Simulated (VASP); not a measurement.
# MgB15N15 (a cell with a defect) in VASP: settings compared

The runs below take MgB15N15 (a cell with a defect) through single point, with LDA, PBE.

Everything below comes from runs of VASP 6.6.1. Logs are shortened: lines on timing, memory, paths and dates and some standing lists are left out, and cuts for length are marked.

**1. The cell of the first run**

The cell holds a defect, 31 atoms: a = 6.277 Å, b = 6.277 Å, c = 6.277 Å, α = 109.47°, β = 109.47°, γ = 109.47°.

**2. Single point, LDA**

INCAR

```
SYSTEM = MgB15N15
ALGO = Normal
EDIFF = 1E-6
ENCUT = 520
GGA = CA
GGA_COMPAT = .FALSE.
ISIF = 2
ISMEAR = -1
LASPH = .TRUE.
LCHARG = .TRUE.
LELF = .TRUE.
LREAL = Auto
LVHAR = .TRUE.
LWAVE = .FALSE.
NBANDS = 82
NELECT = 120.0
NELM = 120
PREC = Accurate
SIGMA = 0.01
```

KPOINTS

```
Automatic mesh
0
Gamma
  1 1 1
  0.25 0.25 0.25
```

POSCAR

```
MgB15N15
1.0
   -3.6241103844      3.6241103844     -3.6241103844
    3.6241103844      3.6241103844      3.6241103844
    3.6241103844     -3.6241103844     -3.6241103844
B Mg N
15 1 15
Direct
   -0.0016113169     -0.0010066637     -0.0604032856
    0.0105971477      0.2579762886      0.7551473057
    0.0106102024      0.5039263180      0.5091885915
   -0.0015731780      0.6883967159      0.2502602952
    0.2573565101      0.0112556326      0.7551640288
    0.2573411667      0.5039112112      0.2624322009
    0.2430001938      0.7494556388      0.0006807665
    0.5033168922      0.0112517358      0.5091852708
    0.5032978360      0.2579781442      0.2624478446
    0.4986631437      0.4992867621      0.0057381987
    0.4986568512      0.7545397119      0.7504923793
    0.6877851547     -0.0009842270      0.2502260673
    0.7488611982      0.2436110168      0.0007004080
    0.7539098971      0.4992713462      0.7505124027
    0.7488263497      0.7494548347      0.4948296817
    0.1792085946      0.1798541928      0.4310536297
    0.0000552124      0.2482953253      0.0097879946
    0.0075733804      0.5054710145      0.7567006008
    0.0000535233      0.7585690768      0.4995437414
    0.2476765997      0.0006623581      0.0097914431
    0.2529387819      0.2535766587      0.7794953816
    0.2529306676      0.5282962662      0.5047611981
    0.2477020276      0.7585710152      0.2518996408
    0.5048639762      0.0081916411      0.7567000217
    0.5276474318      0.2535757510      0.5047832429
    0.5048444980      0.5054729636      0.2594070662
    0.5027239844      0.7534889040      0.0047018322
    0.7579456189      0.0006715851      0.4995163801
    0.7579493937      0.2483168009      0.2519053347
    0.7528908914      0.5033484838      0.0047286905
    0.7528579305      0.7534759507      0.7545486824
```

Potentials or basis: VASP PAW LDA potentials, release 64 (B, Mg, N).

Launch:

```sh
> cat potpaw_LDA.64/B/POTCAR potpaw_LDA.64/Mg/POTCAR potpaw_LDA.64/N/POTCAR > POTCAR
> mpirun -np 1 vasp_std > vasp.out
```

OUTCAR:

```text
SYSTEM = MgB15N15
   EDIFF = 1E-6
   ENCUT = 520
   GGA = CA
   ISIF = 2
   ISMEAR = -1
   LASPH = .TRUE.
   LREAL = Auto
   NELECT = 120.0
   NELM = 120
   PREC = Accurate

 ion  position               nearest neighbor table
   1  0.998  0.999  0.940-  31 1.46  20 1.47  17 1.47  16 2.56
   2  0.011  0.258  0.755-  21 1.49  18 1.56  28 1.60  17 1.64  16 2.57
   3  0.011  0.504  0.509-  22 1.49  18 1.56  29 1.60  19 1.64  16 2.57
   4  0.998  0.688  0.250-  30 1.46  23 1.47  19 1.47  16 2.56
   5  0.257  0.011  0.755-  21 1.49  24 1.56  19 1.60  20 1.64  16 2.57
   6  0.257  0.504  0.262-  22 1.49  26 1.56  17 1.60  23 1.64  16 2.57
   7  0.243  0.749  0.001-  18 1.51  20 1.55  23 1.55  27 1.61
   8  0.503  0.011  0.509-  25 1.49  24 1.56  23 1.60  28 1.64  16 2.57
   9  0.503  0.258  0.262-  25 1.49  26 1.56  20 1.60  29 1.64  16 2.57
  10  0.499  0.499  0.006-  21 1.51  26 1.57  27 1.59  30 1.59
  11  0.499  0.755  0.750-  22 1.51  24 1.57  31 1.59  27 1.59
  12  0.688  0.999  0.250-  27 1.46  29 1.47  28 1.47  16 2.56
  13  0.749  0.244  0.001-  24 1.51  17 1.55  29 1.55  30 1.61
  14  0.754  0.499  0.751-  25 1.51  18 1.57  30 1.59  31 1.59
  15  0.749  0.749  0.495-  26 1.51  28 1.55  19 1.55  31 1.61
  16  0.179  0.180  0.431-  25 1.93  21 1.93  22 1.93  12 2.56   1 2.56   4 2.56   3 2.57   6 2.57
                             9 2.57   2 2.57   5 2.57   8 2.57
  17  0.000  0.248  0.010-   1 1.47  13 1.55   6 1.60   2 1.64
  18  0.008  0.505  0.757-   7 1.51   2 1.56   3 1.56  14 1.57
  19  0.000  0.759  0.500-   4 1.47  15 1.55   5 1.60   3 1.64
  20  0.248  0.001  0.010-   1 1.47   7 1.55   9 1.60   5 1.64
  21  0.253  0.254  0.779-   5 1.49   2 1.49  10 1.51  16 1.93
  22  0.253  0.528  0.505-   6 1.49   3 1.49  11 1.51  16 1.93
  23  0.248  0.759  0.252-   4 1.47   7 1.55   8 1.60   6 1.64
  24  0.505  0.008  0.757-  13 1.51   5 1.56   8 1.56  11 1.57
  25  0.528  0.254  0.505-   8 1.49   9 1.49  14 1.51  16 1.93
  26  0.505  0.505  0.259-  15 1.51   6 1.56   9 1.56  10 1.57
  27  0.503  0.753  0.005-  12 1.46  10 1.59  11 1.59   7 1.61
  28  0.758  0.001  0.500-  12 1.47  15 1.55   2 1.60   8 1.64
  29  0.758  0.248  0.252-  12 1.47  13 1.55   3 1.60   9 1.64
  30  0.753  0.503  0.005-   4 1.46  14 1.59  10 1.59  13 1.61
  31  0.753  0.753  0.755-   1 1.46  11 1.59  14 1.59  15 1.61

  LATTYP: Found a body centered cubic cell.
 ALAT       =     7.2482207688

  Lattice vectors:

 A1 = (  -3.6241103844,   3.6241103844,  -3.6241103844)
 A2 = (   3.6241103844,   3.6241103844,   3.6241103844)
 A3 = (   3.6241103844,  -3.6241103844,  -3.6241103844)

Analysis of symmetry for initial positions (statically):
=====================================================================
 Subroutine PRICEL returns:
 Original cell was already a primitive cell.

 Routine SETGRP: Setting up the symmetry group for a
 body centered cubic supercell.

 Subroutine GETGRP returns: Found  1 space group operations
 (whereof  1 operations were pure point group operations)
 out of a pool of 48 trial point group operations.

The static configuration has the point symmetry C_1 .

Analysis of symmetry for dynamics (positions and initial velocities):
=====================================================================
 Subroutine PRICEL returns:
 Original cell was already a primitive cell.

 Routine SETGRP: Setting up the symmetry group for a
 body centered cubic supercell.

 Subroutine GETGRP returns: Found  1 space group operations
 (whereof  1 operations were pure point group operations)
 out of a pool of 48 trial point group operations.

The dynamic configuration has the point symmetry C_1 .

 Subroutine INISYM returns: Found  1 space group operations
 (whereof  1 operations are pure point group operations),
 and found     1 'primitive' translations

----------------------------------------------------------------------------------------

                                     Primitive cell

  volume of cell :     190.3988

  direct lattice vectors                    reciprocal lattice vectors
    -3.624110384  3.624110384 -3.624110384     0.000000000  0.137964893 -0.137964893
     3.624110384  3.624110384  3.624110384     0.137964893  0.137964893  0.000000000
     3.624110384 -3.624110384 -3.624110384     0.137964893  0.000000000 -0.137964893

  length of vectors
     6.277143318  6.277143318  6.277143318     0.195111822  0.195111822  0.195111822

  position of ions in fractional coordinates (direct lattice)
     0.998388683  0.998993336  0.939596714
     0.010597148  0.257976289  0.755147306
     0.010610202  0.503926318  0.509188591
     0.998426822  0.688396716  0.250260295
     0.257356510  0.011255633  0.755164029
     0.257341167  0.503911211  0.262432201
[... 23 lines left out ...]
     0.752890891  0.503348484  0.004728691
     0.752857930  0.753475951  0.754548682

  ion indices of the primitive-cell ions
   primitive index   ion index
                 1           1
                 2           2
                 3           3
                 4           4
                 5           5
                 6           6
[... 23 lines left out ...]
                30          30
                31          31

----------------------------------------------------------------------------------------

 KPOINTS: Automatic mesh

Automatic generation of k-mesh.
 Grid dimensions read from file:
 generate k-points for:    1    1    1

 Generating k-lattice:

  Cartesian coordinates                     Fractional coordinates (reciprocal lattice)
     0.000000000  0.137964893 -0.137964893     1.000000000  0.000000000  0.000000000
     0.137964893  0.137964893  0.000000000     0.000000000  1.000000000  0.000000000
     0.137964893  0.000000000 -0.137964893     0.000000000  0.000000000  1.000000000

  Length of vectors
     0.195111822  0.195111822  0.195111822

  Shift w.r.t. Gamma in fractional coordinates (k-lattice)
     0.250000000  0.250000000  0.250000000

 Subroutine IBZKPT returns following result:
 ===========================================

 Found      1 irreducible k-points:

 Following reciprocal coordinates:
            Coordinates               Weight
  0.250000  0.250000  0.250000      2.000000
   k-points           NKPTS =      1   k-points in BZ     NKDIM =      1   number of bands    NBANDS=     82
   number of dos      NEDOS =    301   number of ions     NIONS =     31
   total plane-waves  NPLWV = 110592
   dimension x,y,z NGX =    48 NGY =   48 NGZ =   48
   dimension x,y,z NGXF=    96 NGYF=   96 NGZF=   96
   ions per type =              15   1  15
   NGX,Y,Z   is equivalent  to a cutoff of  12.71, 12.71, 12.71 a.u.
   NGXF,Y,Z  is equivalent  to a cutoff of  25.42, 25.42, 25.42 a.u.
 SYSTEM =  MgB15N15
   PREC   = accura    normal or accurate (medium, high low for compatibility)
   ISTART =      0    job   : 0-new  1-cont  2-samecut
   ICHARG =      2    charge: 1-file 2-atom 10-const
   ISPIN  =      1    spin polarized calculation?
   LNONCOLLINEAR =      F non collinear calculations
   LSORBIT =      F    spin-orbit coupling
   LASPH  =      T    aspherical Exc in radial PAW
   ENCUT  =  520.0 eV  38.22 Ry    6.18 a.u.  11.67 11.67 11.67*2*pi/ulx,y,z
   NELM   =    120;   NELMIN=  2; NELMDL= -5     # of ELM steps
   EDIFF  = 0.1E-05   stopping-criterion for ELM
   LREAL  =      T    real-space projection
   EDIFFG = 0.1E-04   stopping-criterion for IOM
   NSW    =      0    number of steps for IOM
   IBRION =     -1    ionic relax: 0-MD 1-quasi-New 2-CG
   NFREE  =      0    steps in history (QN), initial steepest desc. (CG)
   ISIF   =      2    stress and relaxation
   ISYM   =      2    0-nonsym 1-usesym 2-fastsym
   POTIM  = 0.5000    time-step for ionic-motion
   TEBEG  =    0.0;   TEEND  =   0.0 temperature during run
   PSTRESS=    0.0 pullay stress
   NELECT =     120.0000    total number of electrons
   NUPDOWN=      -1.0000    fix difference up-down
   EMIN   =  10.00;   EMAX   =-10.00  energy-range for DOS
   EFERMI =   0.00;   METHOD = LEGACY
   ISMEAR =    -1;   SIGMA  =   0.01  broadening in eV -4-tet -1-fermi 0-gaus
   EFERMI_NEDOS =   21; number of points for ismear=-14 and -15
   IALGO  =     38    algorithm
   IMIX   =      4    mixing-type and parameters
     AMIX     =   0.40;   BMIX     =  1.00
     AMIX_MAG =   1.60;   BMIX_MAG =  1.00
  volume/ion in A,a.u.               =       6.14        41.45
  Fermi-wavevector in a.u.,A,eV,Ry     =   1.403612  2.652443 26.805212  1.970127
  Thomas-Fermi vector in A             =   2.526257
   LORBIT       =      0    0 simple, 1 ext, 2 COOP (PROOUT), +10 PAW based schemes
   GGA     = CA    functional components
   LHFCALC =     F    Hartree Fock is set to
   AEXX    =    0.0000 exact exchange contribution
   IVDW    =     0    specifies the selected vdW correction
   LEPSILON=     F    determine dielectric tensor
   LRPA    =     F    only Hartree local field effects (RPA)
 non-spin polarized calculation
  energy-cutoff  :      520.00
  volume of cell :      190.40
 maximum number of plane-waves:      5072
 NGX is ok and might be reduce to    48

 number of electron     120.0000003 magnetization

 Free energy of the ion-electron system (eV)
  ---------------------------------------------------
  ext. energy  EPLUGINS =         0.00000000
  ---------------------------------------------------
  free energy    TOTEN  =      -302.94682868 eV

  energy without entropy =     -302.94682868  energy(sigma->0) =     -302.94682868

 E-fermi :   7.5614     XC(G=0): -12.7875

 val. band max:        7.2515157532   @ k =   0.2500   0.2500   0.2500
 cond. band min:       8.2623029170   @ k =   0.2500   0.2500   0.2500
 fundamental gap:      1.0107871638
 Fermi energy:         7.5613646369

 k-point     1 :       0.2500    0.2500    0.2500
  band No.  band energies     occupation
      1     -11.6014      2.00000
      2     -11.6012      2.00000
      3     -11.4165      2.00000
      4     -10.6469      2.00000
      5      -8.6829      2.00000
      6      -8.6828      2.00000
[... 64 lines left out ...]
     71      15.0822      0.00000
     72      15.0824      0.00000
 [bands above 72 left out]

------------------------ aborting loop because EDIFF is reached ----------------------------------------

  FORCE on cell =-STRESS in cart. coord.  units (eV):
  Direction    XX          YY          ZZ          XY          YZ          ZX
  --------------------------------------------------------------------------------------
  -------------------------------------------------------------------------------------
  Total      -18.9529913    -18.9572198    -18.9507358     -3.9671076      3.9729116      3.9702845
  in kB     -159.4865645   -159.5221463   -159.4675849    -33.3826120     33.4314521     33.4093452
  external PRESSURE =    -159.4920986 kB  Pullay stress =       0.0000000 kB

 VOLUME and BASIS-vectors are now :
 -----------------------------------------------------------------------------
  energy-cutoff  :      520.00
  volume of cell :      190.40
      direct lattice vectors                 reciprocal lattice vectors
    -3.624110384  3.624110384 -3.624110384     0.000000000  0.137964893 -0.137964893
     3.624110384  3.624110384  3.624110384     0.137964893  0.137964893  0.000000000
     3.624110384 -3.624110384 -3.624110384     0.137964893  0.000000000 -0.137964893

 POSITION                                       TOTAL-FORCE (eV/Angst)
 -----------------------------------------------------------------------------------
      3.40739      3.83353     -3.40301        -0.017120      0.022169      0.019293
      3.63327     -1.76340     -1.84021        -0.014516      0.015593      0.012327
      3.63319      0.01938     -0.05752        -0.010452     -0.014413     -0.014453
     -0.21661      5.20626     -2.03055        -0.018316     -0.020018     -0.019941
      1.84490     -1.76332     -3.62869        -0.017261      0.014363      0.012652
      1.84468      1.80778     -0.05749        -0.012690     -0.012082     -0.014729
[... 23 lines left out ...]
     -0.88723      4.53561     -0.92151        -0.031106     -0.031467     -0.051202
      2.73681      2.72455     -2.73233        -0.030107      0.052570      0.030335
 -----------------------------------------------------------------------------------
    total drift:                               -0.001625     -0.001156      0.001043

  FREE ENERGIE OF THE ION-ELECTRON SYSTEM (eV)
  ---------------------------------------------------
  free  energy   TOTEN  =      -302.9468286810 eV

  energy  without entropy=     -302.9468286810  energy(sigma->0) =     -302.94682868
```

Wall time 28 s (1 thread of Intel Xeon 8481C, shared host); peak memory 0.26 GiB.

Results:

* Free energy: -302.9468 eV
* Largest force: 0.256 eV/Å

Forces in eV/Å, atoms in the order of the input:
```
B   -0.017  0.022  0.019
B   -0.015  0.016  0.012
B   -0.010 -0.014 -0.014
B   -0.018 -0.020 -0.020
B   -0.017  0.014  0.013
B   -0.013 -0.012 -0.015
B    0.002 -0.004  0.003
B    0.015 -0.017  0.012
B    0.015 -0.014  0.013
B   -0.013  0.025  0.012
B   -0.016 -0.015 -0.025
B    0.024 -0.019  0.020
B   -0.003 -0.004  0.002
B    0.025 -0.012  0.016
B   -0.004  0.001  0.002
Mg   0.147  0.148 -0.149
N   -0.037  0.015  0.010
N    0.011  0.001  0.001
N   -0.036 -0.008 -0.014
N   -0.009  0.018  0.036
N    0.035 -0.114 -0.037
N    0.035  0.033  0.109
N   -0.010 -0.035 -0.015
N    0.003  0.003 -0.009
N   -0.115  0.035 -0.037
N   -0.001  0.012  0.000
N    0.053 -0.031  0.031
N    0.016 -0.008  0.036
N    0.014 -0.037  0.009
N   -0.031 -0.031 -0.051
N   -0.030  0.053  0.030
```

Caveat: the k points lie up to 1.23 Å⁻¹ apart, too coarse for converged energies, forces and pressures; the cell carries a net charge on a neutralising background, which shifts energy and pressure; the cell is charged against a uniform background, so pressure and absolute levels hang on convention.

**3. Single point, LDA**

INCAR

```
PREC = Accurate
ENCUT = 520
EDIFF = 1E-6
ISMEAR = -1
SIGMA = 0.01
LREAL = Auto
LASPH = T
NELM = 120
ALGO = Normal
ISIF = 2
LWAVE = F
LCHARG = F
GGA = CA
NBANDS = 82
GGA_COMPAT = F
```

KPOINTS is that of step 2.

POSCAR

```
MgB15N15
1.0
   -3.6241103844      3.6241103844     -3.6241103844
    3.6241103844      3.6241103844      3.6241103844
    3.6241103844     -3.6241103844     -3.6241103844
B Mg N
15 1 15
Direct
   -0.0054315652     -0.0051565760     -0.0216696841
    0.0082216797      0.2542055194      0.7573481480
    0.0082209004      0.5075250713      0.5040240317
   -0.0054330746      0.7285036811      0.2446580816
    0.2539297786      0.0085002721      0.7573459937
    0.2539257709      0.5075267638      0.2583136714
    0.2497869760      0.7516036383      0.0014200960
    0.5072439755      0.0084978320      0.5040217473
    0.5072467768      0.2542067386      0.2583146898
    0.4979436993      0.4982244044      0.0021748727
    0.4979458723      0.7523534517      0.7480390618
    0.7282258173     -0.0051534869      0.2446625832
    0.7513264419      0.2500693409      0.0014213965
    0.7520737666      0.4982195312      0.7480349219
    0.7513272511      0.7516061351      0.4998838857
    0.1832467260      0.1835135079      0.4333582305
   -0.0003886273      0.2505168556      0.0068923423
    0.0076586617      0.5054241829      0.7552389631
   -0.0003842175      0.7570783321      0.5003343938
    0.2502380997     -0.0001116258      0.0068875506
    0.2524919628      0.2527730387      0.7800121823
    0.2524885524      0.5301870847      0.5025821622
    0.2502399219      0.7570735263      0.2497064385
    0.5051498604      0.0079367753      0.7552431011
    0.5299080642      0.2527710803      0.5025812468
    0.5051462106      0.5054267557      0.2577549268
    0.5007941721      0.7510277839      0.0008430246
    0.7567986783     -0.0001097526      0.5003325959
    0.7567995857      0.2505195718      0.2497066613
    0.7507480301      0.5010693516      0.0008435732
    0.7507480111      0.7510265596      0.7508853496
```

Potentials or basis: VASP PAW LDA potentials, release 64 (B, Mg, N).

Launch:

```sh
> cat potpaw_LDA.64/B/POTCAR potpaw_LDA.64/Mg/POTCAR potpaw_LDA.64/N/POTCAR > POTCAR
> mpirun -np 1 vasp_std > vasp.out
```

It took 44 s on 1 thread of Intel Xeon (Emerald Rapids), shared host; peak memory 0.27 GiB.

Results (log left out):

```
Free energy            : -287.7877 eV
Pressure               : -1.4 GPa
Largest force          : 0.194 eV/Å
Band gap on the k mesh : 3.98 eV
```

Forces on the atoms (eV/Å):
```
B   -0.093  0.128  0.093
B   -0.005 -0.001  0.007
B   -0.005 -0.006  0.001
B   -0.093 -0.093 -0.128
B   -0.007 -0.001  0.004
B   -0.007 -0.005  0.000
B   -0.008  0.004 -0.003
B   -0.001 -0.006  0.004
B   -0.001 -0.005  0.007
B   -0.012  0.008  0.012
B   -0.013 -0.012 -0.007
B    0.128 -0.092  0.093
B    0.003  0.003  0.007
B    0.008 -0.012  0.012
B    0.004 -0.008 -0.003
Mg   0.113  0.113 -0.110
N   -0.027  0.000  0.005
N    0.017 -0.004  0.003
N   -0.027 -0.005  0.000
N   -0.004  0.000  0.026
N    0.044 -0.092 -0.045
N    0.044  0.044  0.091
N   -0.004 -0.026  0.001
N   -0.003 -0.003 -0.016
N   -0.092  0.043 -0.045
N   -0.003  0.017  0.003
N    0.030  0.006 -0.007
N    0.000 -0.005  0.027
N    0.000 -0.027  0.005
N    0.006  0.007 -0.029
N    0.007  0.030 -0.007
```

Stress tensor (GPa, compression positive):
```
-1.41 -0.90  0.90
-0.90 -1.42  0.90
 0.90  0.90 -1.41
```

Levels at points of the mesh, in eV from the valence-band top:
```
           k point  band 58  band 59  band 60  band 61  band 62  band 63  band 64  band 65
(0.25, 0.25, 0.25)    -1.25    -0.22     0.00     0.00     3.98     3.98     7.02     7.18
```

Caveat: the k points lie up to 1.23 Å⁻¹ apart.

(Part 1 of 2 ends here.)
